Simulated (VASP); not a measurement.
A run of VASP 6.6.1:

INCAR

```
PREC = Accurate ; ENCUT = 520
EDIFF = 1E-8 ; ISMEAR = -1
SIGMA = 0.08 ; LREAL = F
LASPH = T ; NELM = 60
ALGO = Normal ; ISIF = 2
LWAVE = F ; LCHARG = F
GGA = PE ; LEFG = T
NBANDS = 11
```

KPOINTS

```
regular mesh
0
Gamma
  16 16 16
```

Contents of POSCAR:

```
Hf
1.0
   -1.8101717303      1.8101717303      1.7026548810
    1.8101717303     -1.8101717303      1.7026548810
    1.8101717303      1.8101717303     -1.7026548810
Hf
1
Direct
    0.0000000000      0.0000000000      0.0000000000
```

Potentials or basis: VASP PAW PBE potentials, release 64 (Hf_pv).

Launch:

```console
$ cat potpaw_PBE.64/Hf_pv/POTCAR > POTCAR
$ mpirun -np 1 vasp_std > vasp.out
```

Hardware: 1 thread of Intel Xeon 6975P-C, on a shared host.

Question: How long does it take, and how much memory?

Answer: Wall time 91 s on 1 thread of Intel Xeon 6975P-C, on a shared host, peak memory 0.21 GiB. Counts: scf iterations 14, k points 349.
